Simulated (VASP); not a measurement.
# Sn in VASP: further runs, part 2 of 2

VASP 6.6.1. The steps go on from the part before.

### Step 4. Single point, PBE (biaxial strain in the a-b plane: +1.0 %)

Contents of INCAR:

```
SYSTEM = Sn
PREC = Accurate
ENCUT = 520
EDIFF = 1E-6
ISMEAR = 0
SIGMA = 0.1
LREAL = .False.
LASPH = .True.
NELM = 60
ALGO = Fast
ISIF = 2
LWAVE = .False.
LCHARG = .False.
GGA = PE
NBANDS = 36
```

Contents of KPOINTS:

```
regular mesh
0
Gamma
  10 10 6
  0 0 0
```

Contents of POSCAR:

```
Sn
1.0
    3.3623966989      3.3623966989      0.0000000000
   -3.3623966989      3.3623966989      0.0000000000
    0.0000000000      0.0000000000      6.6182620172
Sn
4
Direct
    0.0000000000      0.0000000000      0.5000000000
    0.0000000000      0.5000000000      0.2500000000
    0.5000000000      0.5000000000      0.0000000000
    0.5000000000      0.0000000000      0.7500000000
```

Potentials or basis: VASP PAW PBE potentials, release 64 (Sn_d).

Command:

```console
> cat potpaw_PBE.64/Sn_d/POTCAR > POTCAR
> mpirun -np 1 vasp_std > vasp.out
```

OUTCAR:

```text
SYSTEM = Sn
   PREC = Accurate
   ENCUT = 520
   EDIFF = 1E-6
   ISMEAR = 0
   LREAL = .False.
   LASPH = .True.
   NELM = 60
   ISIF = 2
   GGA = PE

 ion  position               nearest neighbor table
   1  0.000  0.000  0.500-   2 2.90   4 2.90   2 2.90   4 2.90
   2  0.000  0.500  0.250-   1 2.90   3 2.90   1 2.90   3 2.90
   3  0.500  0.500  0.000-   2 2.90   4 2.90   4 2.90   2 2.90
   4  0.500  0.000  0.750-   1 2.90   3 2.90   3 2.90   1 2.90

  LATTYP: Found a simple tetragonal cell.
 ALAT       =     4.7551470137
 C/A-ratio  =     1.3918101792

  Lattice vectors:

 A1 = (   3.3623966989,   3.3623966989,   0.0000000000)
 A2 = (  -3.3623966989,   3.3623966989,   0.0000000000)
 A3 = (   0.0000000000,   0.0000000000,   6.6182620172)

Analysis of symmetry for initial positions (statically):
=====================================================================
 Subroutine PRICEL returns following result:

  LATTYP: Found a body centered tetragonal cell.
 ALAT       =     4.7551470137
 C/A-ratio  =     1.3918101792

  Lattice vectors:

 A1 = (   0.0000000000,  -3.3623966989,  -3.3091310086)
 A2 = (   0.0000000000,   3.3623966989,  -3.3091310086)
 A3 = (   3.3623966989,   0.0000000000,   3.3091310086)

   2 primitive cells build up your supercell.

 Routine SETGRP: Setting up the symmetry group for a
 simple tetragonal supercell.

 Subroutine GETGRP returns: Found 16 space group operations
 (whereof  8 operations were pure point group operations)
 out of a pool of 16 trial point group operations.

The static configuration has the point symmetry D_2d.
 The point group associated with its full space group is D_4h.

Analysis of symmetry for dynamics (positions and initial velocities):
=====================================================================
 Subroutine PRICEL returns following result:

  LATTYP: Found a body centered tetragonal cell.
[... 136 lines left out ...]
   IALGO  =     68    algorithm
   IMIX   =      4    mixing-type and parameters
     AMIX     =   0.40;   BMIX     =  1.00
     AMIX_MAG =   1.60;   BMIX_MAG =  1.00
  volume/ion in A,a.u.               =      37.41       252.47
  Fermi-wavevector in a.u.,A,eV,Ry     =   1.179723  2.229354 18.935874  1.391747
  Thomas-Fermi vector in A             =   2.316029
   LORBIT       =      0    0 simple, 1 ext, 2 COOP (PROOUT), +10 PAW based schemes
   GGA     = PE    functional components
   LHFCALC =     F    Hartree Fock is set to
   AEXX    =    0.0000 exact exchange contribution
   IVDW    =     0    specifies the selected vdW correction
   LEPSILON=     F    determine dielectric tensor
   LRPA    =     F    only Hartree local field effects (RPA)
 non-spin polarized calculation
 RMM-DIIS sequential band-by-band and
 Gauss-broadening in eV      SIGMA  =   0.10
  energy-cutoff  :      520.00
  volume of cell :      149.65
 maximum number of plane-waves:      4064
 NGX is ok and might be reduce to    36

 number of electron      56.0000022 magnetization

 Free energy of the ion-electron system (eV)
  ---------------------------------------------------
  ext. energy  EPLUGINS =         0.00000000
  ---------------------------------------------------
  free energy    TOTEN  =       -15.37991465 eV

  energy without entropy =      -15.37796279  energy(sigma->0) =      -15.37893872

 E-fermi :   4.7165     XC(G=0):  -8.4844

 val. band max:        4.6536318205   @ k =   0.1000   0.1000   0.1667
 cond. band min:       4.7307912090   @ k =   0.1000   0.0000   0.0000
 fundamental gap:      0.0771593885
 Fermi energy:         4.7165303352

 k-point     1 :       0.0000    0.0000    0.0000
  band No.  band energies     occupation
      1     -16.8415      2.00000
      2     -16.8415      2.00000
      3     -16.8065      2.00000
      4     -16.8024      2.00000
      5     -16.8024      2.00000
      6     -16.7560      2.00000
[... 925 lines left out ...]
     35       9.8236      0.00000
     36      10.3720      0.00000

 [... further k-points ...]

------------------------ aborting loop because EDIFF is reached ----------------------------------------

  FORCE on cell =-STRESS in cart. coord.  units (eV):
  Direction    XX          YY          ZZ          XY          YZ          ZX
  --------------------------------------------------------------------------------------
  -------------------------------------------------------------------------------------
  Total       -0.6723509     -0.6723509     -0.2636277      0.0000000      0.0000000     -0.0000000
  in kB       -7.1983796     -7.1983796     -2.8224728      0.0000000      0.0000000     -0.0000000
  external PRESSURE =      -5.7397440 kB  Pullay stress =       0.0000000 kB

 VOLUME and BASIS-vectors are now :
 -----------------------------------------------------------------------------
  energy-cutoff  :      520.00
  volume of cell :      149.65
      direct lattice vectors                 reciprocal lattice vectors
     3.362396699  3.362396699  0.000000000     0.148703453  0.148703453  0.000000000
    -3.362396699  3.362396699  0.000000000    -0.148703453  0.148703453  0.000000000
     0.000000000  0.000000000  6.618262017     0.000000000  0.000000000  0.151097070

 POSITION                                       TOTAL-FORCE (eV/Angst)
 -----------------------------------------------------------------------------------
      0.00000      0.00000      3.30913        -0.000000      0.000000      0.000000
     -1.68120      1.68120      1.65457         0.000000     -0.000000      0.000000
      0.00000      3.36240      0.00000        -0.000000     -0.000000      0.000000
      1.68120      1.68120      4.96370         0.000000     -0.000000     -0.000000
 -----------------------------------------------------------------------------------
    total drift:                               -0.000000      0.000000      0.000000

  FREE ENERGIE OF THE ION-ELECTRON SYSTEM (eV)
  ---------------------------------------------------
  free  energy   TOTEN  =       -15.3799146479 eV

  energy  without entropy=      -15.3779627924  energy(sigma->0) =      -15.37893872
```

stdout:

```text
POSCAR found type information on POSCAR Sn
 POSCAR found :  1 types and       4 ions
 scaLAPACK will be used
 LDA part: xc-table for (Slater+PW92), standard interpolation
 POSCAR, INCAR and KPOINTS ok, starting setup
 FFT: planning ... GRIDC
 FFT: planning ... GRID_SOFT
 FFT: planning ... GRID
 WAVECAR not read
 entering main loop
```

Wall time 2.6 min (1 thread of Intel Xeon 6975P-C (Granite Rapids), shared host); peak memory 0.44 GiB.

Results:

```
Free energy            : -15.3799 eV
Pressure               : -0.6 GPa
Band gap on the k mesh : zero (bands 28 and 29 overlap by 0.23 eV)
```

Caveat: the cell differs from its parent crystal (biaxial strain in the a-b plane: +1.0 %); spin-orbit coupling is left out, which moves the levels of the heavy elements.

### Step 5. Single point, PBE

Contents of INCAR:

```
SYSTEM = Sn
ALGO = Normal
EDIFF = 1E-6
ENCUT = 520
GGA = PE
ISIF = 2
ISMEAR = 0
LASPH = .TRUE.
LCHARG = .FALSE.
LREAL = .FALSE.
LWAVE = .FALSE.
NBANDS = 21
NELM = 60
PREC = Accurate
SIGMA = 0.1
```

Contents of KPOINTS:

```
k-points
0
G
  12 12 12
  0 0 0
```

Contents of POSCAR:

```
Sn
1.0
    0.0000000000      3.3291058919      3.3291058919
    3.3291058919      0.0000000000      3.3291058919
    3.3291058919      3.3291058919      0.0000000000
Sn
2
Direct
    0.0000000000      0.0000000000      0.0000000000
    0.2500000000      0.2500000000      0.2500000000
```

Command:

```console
> cat potpaw_PBE.64/Sn_d/POTCAR > POTCAR
> mpirun -np 1 vasp_std > vasp.out
```

It took 71 s on 1 thread of Oxide Virtual Turin-like, shared host; peak memory 0.22 GiB.

Results (log left out):

| Quantity | Value |
| --- | --- |
| Free energy | -7.6932 eV |
| Pressure | -0.1 GPa |
| Band gap on the k mesh | zero (bands 14 and 15 overlap by 0.23 eV) |

Levels at points of the mesh, in eV from the Fermi level:
| k point | band 10 | band 11 | band 12 | band 13 | band 14 | band 15 | band 16 | band 17 | band 18 | band 19 |
| --- | --- | --- | --- | --- | --- | --- | --- | --- | --- | --- |
| (0.00, 0.00, 0.00) | -21.22 | -10.09 | -1.14 | 0.11 | 0.11 | 0.11 | 2.17 | 2.17 | 2.17 | 4.99 |
| (0.50, 0.00, 0.00) | -21.18 | -8.62 | -6.01 | -0.98 | -0.98 | -0.12 | 3.22 | 3.22 | 5.71 | 8.21 |
| (0.50, 0.50, 0.00) | -21.16 | -7.24 | -7.24 | -2.20 | -2.20 | 0.93 | 0.93 | 7.27 | 7.27 | 8.79 |

Caveat: spin-orbit coupling is left out, which moves the levels of the heavy elements.

### Step 6. Overview

| cell | k mesh | gap on the mesh (eV) | pressure (GPa) |
| --- | --- | --- | --- |
| a = 4.708, b = 4.708, c = 6.658 Å, 4 atoms, atomic positions A | 10 × 10 × 6 | none | -0.1 |
| a = 4.755, b = 4.755, c = 6.586 Å, 4 atoms, atomic positions A | 10 × 10 × 6 | none | -0.4 |
| a = 4.755, b = 4.755, c = 6.618 Å, 4 atoms, atomic positions A | 10 × 10 × 6 | none | -0.6 |
| a = 4.708 Å, angles 60.0°, 2 atoms, atomic positions B | 12 × 12 × 12 | none | -0.1 |

Alike in all rows: task single point; level PBE; potentials or basis VASP PAW PBE potentials, release 64 (Sn_d); no spin polarisation; cutoff (eV) 520; smearing gaussian 0.1 eV.

Caveats: spin-orbit coupling is left out, which moves the levels of the heavy elements.

Absolute energies hang on the potentials; compare differences alone.

The gap in the log of VASP goes by the Fermi energy; the results here count the filled bands.